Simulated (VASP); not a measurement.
# CsCl (Fm-3m) in VASP: notebook, part 2 of 2

VASP 6.6.1. Earlier steps stand in the parts before.

### 3 Single point, PBEsol (strain -0.040 along x and y, -0.040 along z)

File INCAR:

```
SYSTEM = CsCl
PREC = Accurate ; ENCUT = 500
EDIFF = 1E-6 ; ISMEAR = 0
SIGMA = 0.05 ; LREAL = .False.
LASPH = .True. ; NELM = 120
ALGO = Normal ; ISIF = 2
LWAVE = .False. ; LCHARG = .True.
GGA = PS ; LELF = .True.
LVHAR = .True. ; NBANDS = 15
GGA_COMPAT = .False.
```

File KPOINTS:

```
Automatic mesh
0
Gamma
  6 6 6
  0 0 0
```

File POSCAR:

```
CsCl
1.0
    0.0000000000      3.3696000000      3.3696000000
    3.3696000000      0.0000000000      3.3696000000
    3.3696000000      3.3696000000      0.0000000000
Cs Cl
1 1
Direct
    0.0000000000      0.0000000000      0.0000000000
    0.5000000000      0.5000000000      0.5000000000
```

Potentials or basis: VASP PAW PBE potentials, release 64 (Cs_sv, Cl).

Run with:

```
$ cat potpaw_PBE.64/Cs_sv/POTCAR potpaw_PBE.64/Cl/POTCAR > POTCAR
$ mpirun -np 1 vasp_std > vasp.out
```

Wall time 37 s (1 thread of Intel Xeon 8259CL, shared host); peak memory 0.2 GiB.

Results (log left out):

```yaml
Free_energy: -6.8500 eV
Pressure: 1.3 GPa
Band_gap_on_the_k_mesh: 5.00 eV, indirect (least direct gap 5.14 eV)
```

Levels at points of the mesh, in eV from the valence-band top:
| k point | band 6 | band 7 | band 8 | band 9 | band 10 | band 11 |
| --- | --- | --- | --- | --- | --- | --- |
| (0.00, 0.00, 0.00) | -0.14 | -0.14 | -0.14 | 5.00 | 6.89 | 6.89 |
| (0.50, 0.00, 0.00) | -0.94 | -0.63 | -0.63 | 7.05 | 7.97 | 8.94 |
| (0.50, 0.50, 0.00) | -0.06 | -0.06 | 0.00 | 5.18 | 7.58 | 9.04 |

Caveat: the cell differs from its parent crystal (strain -0.040 along x and y, -0.040 along z); the PAW data sets were made with another functional, which shifts forces and pressure a little; spin-orbit coupling is left out, which moves the levels of the heavy elements.

### 4 Single point, PBEsol (strain +0.040 along x and y, +0.040 along z)

File INCAR:

```
SYSTEM = CsCl
PREC = Accurate
ENCUT = 500
EDIFF = 1E-6
ISMEAR = 0
SIGMA = 0.05
LREAL = .FALSE.
LASPH = .TRUE.
NELM = 120
ALGO = Normal
ISIF = 2
LWAVE = .FALSE.
LCHARG = .FALSE.
GGA = PS
NBANDS = 15
GGA_COMPAT = .FALSE.
```

File KPOINTS:

```
regular mesh
0
G
  6 6 6
  0 0 0
```

File POSCAR:

```
CsCl
1.0
    0.0000000000      3.6504000000      3.6504000000
    3.6504000000      0.0000000000      3.6504000000
    3.6504000000      3.6504000000      0.0000000000
Cs Cl
1 1
Direct
    0.0000000000      0.0000000000      0.0000000000
    0.5000000000      0.5000000000      0.5000000000
```

Potentials or basis: VASP PAW PBE potentials, release 64 (Cs_sv, Cl).

Run with:

```
$ cat potpaw_PBE.64/Cs_sv/POTCAR potpaw_PBE.64/Cl/POTCAR > POTCAR
$ mpirun -np 1 vasp_std > vasp.out
```

OUTCAR:

```text
SYSTEM = CsCl
   PREC = Accurate
   ENCUT = 500
   EDIFF = 1E-6
   ISMEAR = 0
   LREAL = .FALSE.
   LASPH = .TRUE.
   NELM = 120
   ISIF = 2
   GGA = PS

 ion  position               nearest neighbor table
   1  0.000  0.000  0.000-
   2  0.500  0.500  0.500-

  LATTYP: Found a face centered cubic cell.
 ALAT       =     7.3008000000

  Lattice vectors:

 A1 = (   0.0000000000,   3.6504000000,   3.6504000000)
[... 461 lines left out ...]
     14       7.5868      0.00000
     15       8.3588      0.00000

------------------------ aborting loop because EDIFF is reached ----------------------------------------

  FORCE on cell =-STRESS in cart. coord.  units (eV):
  Direction    XX          YY          ZZ          XY          YZ          ZX
  --------------------------------------------------------------------------------------
  -------------------------------------------------------------------------------------
  Total       -0.9712010     -0.9712010     -0.9712010     -0.0000000      0.0000000      0.0000000
  in kB      -15.9944148    -15.9944148    -15.9944148     -0.0000000      0.0000000      0.0000000
  external PRESSURE =     -15.9944148 kB  Pullay stress =       0.0000000 kB

 VOLUME and BASIS-vectors are now :
 -----------------------------------------------------------------------------
  energy-cutoff  :      500.00
  volume of cell :       97.29
      direct lattice vectors                 reciprocal lattice vectors
     0.000000000  3.650400000  3.650400000    -0.136971291  0.136971291  0.136971291
     3.650400000  0.000000000  3.650400000     0.136971291 -0.136971291  0.136971291
     3.650400000  3.650400000  0.000000000     0.136971291  0.136971291 -0.136971291

 POSITION                                       TOTAL-FORCE (eV/Angst)
 -----------------------------------------------------------------------------------
      0.00000      0.00000      0.00000         0.000000      0.000000      0.000000
      3.65040      3.65040      3.65040        -0.000000      0.000000     -0.000000
 -----------------------------------------------------------------------------------
    total drift:                                0.000000     -0.000000      0.000000

  FREE ENERGIE OF THE ION-ELECTRON SYSTEM (eV)
  ---------------------------------------------------
  free  energy   TOTEN  =        -6.7850152066 eV

  energy  without entropy=       -6.7850152066  energy(sigma->0) =       -6.78501521
```

stdout:

```text
POSCAR found type information on POSCAR CsCl
 POSCAR found :  2 types and       2 ions
 scaLAPACK will be used
 -----------------------------------------------------------------------------
|                                                                             |
|                                                                             |
|     You enforced a specific xc type in the INCAR file but a different       |
|     I HOPE YOU KNOW WHAT YOU ARE DOING!                                     |
|                                                                             |
 -----------------------------------------------------------------------------

 LDA part: xc-table for (Slater+PW92), standard interpolation
 POSCAR, INCAR and KPOINTS ok, starting setup
 FFT: planning ... GRIDC
 FFT: planning ... GRID_SOFT
 FFT: planning ... GRID
 WAVECAR not read
 entering main loop
```

It took 52 s on 1 thread of Intel Xeon 8259CL, shared host; peak memory 0.24 GiB.

Results:

```yaml
Free_energy: -6.7850 eV
Pressure: -1.6 GPa
Band_gap_on_the_k_mesh: 4.48 eV, direct
```

Caveat: the cell differs from its parent crystal (strain +0.040 along x and y, +0.040 along z); the PAW data sets were made with another functional, which shifts forces and pressure a little; spin-orbit coupling is left out, which moves the levels of the heavy elements.

### 5 Single point, PBEsol (strain +0.080 along x and y, +0.080 along z)

File INCAR:

```
SYSTEM = CsCl
PREC = Accurate ; ENCUT = 500
EDIFF = 1E-6 ; ISMEAR = 0
SIGMA = 0.05 ; LREAL = .FALSE.
LASPH = .TRUE. ; NELM = 120
ALGO = Normal ; ISIF = 2
LWAVE = .FALSE. ; LCHARG = .FALSE.
GGA = PS ; NBANDS = 15
GGA_COMPAT = .FALSE.
```

File KPOINTS:

```
Automatic mesh
0
G
  6 6 6
  0 0 0
```

File POSCAR:

```
CsCl
1.0
    0.0000000000      3.7908000000      3.7908000000
    3.7908000000      0.0000000000      3.7908000000
    3.7908000000      3.7908000000      0.0000000000
Cs Cl
1 1
Direct
    0.0000000000      0.0000000000      0.0000000000
    0.5000000000      0.5000000000      0.5000000000
```

Run with:

```
$ cat potpaw_PBE.64/Cs_sv/POTCAR potpaw_PBE.64/Cl/POTCAR > POTCAR
$ mpirun -np 1 vasp_std > vasp.out
```

Wall time 49 s (1 thread of Intel Xeon 8259CL, shared host); peak memory 0.24 GiB.

It converged, with:

```yaml
Free_energy: -6.6540 eV
Pressure: -2.0 GPa
Band_gap_on_the_k_mesh: 4.21 eV, direct
```

Levels at points of the mesh, in eV from the valence-band top:
| k point | band 4 | band 5 | band 6 | band 7 | band 8 | band 9 | band 10 | band 11 | band 12 | band 13 |
| --- | --- | --- | --- | --- | --- | --- | --- | --- | --- | --- |
| (0.00, 0.00, 0.00) | -6.28 | -6.28 | 0.00 | 0.00 | 0.00 | 4.21 | 6.73 | 6.73 | 6.73 | 7.45 |
| (0.50, 0.00, 0.00) | -6.29 | -6.29 | -0.41 | -0.19 | -0.19 | 6.24 | 6.86 | 7.88 | 7.88 | 9.23 |
| (0.50, 0.50, 0.00) | -6.35 | -6.35 | -0.11 | -0.03 | -0.03 | 5.50 | 6.42 | 7.97 | 8.23 | 8.53 |

Caveat: the cell differs from its parent crystal (strain +0.080 along x and y, +0.080 along z); the PAW data sets were made with another functional, which shifts forces and pressure a little; spin-orbit coupling is left out, which moves the levels of the heavy elements.

### 6 Overview

| cell | gap on the mesh (eV) | pressure (GPa) |
| --- | --- | --- |
| a = 4.567 Å, angles 60.0°, 2 atoms | 4.72 | 5.0 |
| a = 4.765 Å, angles 60.0°, 2 atoms | 5.00 | 1.3 |
| a = 5.162 Å, angles 60.0°, 2 atoms | 4.48 | -1.6 |
| a = 5.361 Å, angles 60.0°, 2 atoms | 4.21 | -2.0 |

Alike in all rows: task single point; level PBEsol; potentials or basis VASP PAW PBE potentials, release 64 (Cs_sv, Cl); no spin polarisation; k mesh 6 × 6 × 6; cutoff (eV) 500; smearing gaussian 0.05 eV.

Caveats: the PAW data sets were made with another functional, which shifts forces and pressure a little; spin-orbit coupling is left out, which moves the levels of the heavy elements.

Total energies depend on the potentials used, so only differences within one code and one set of settings carry meaning.
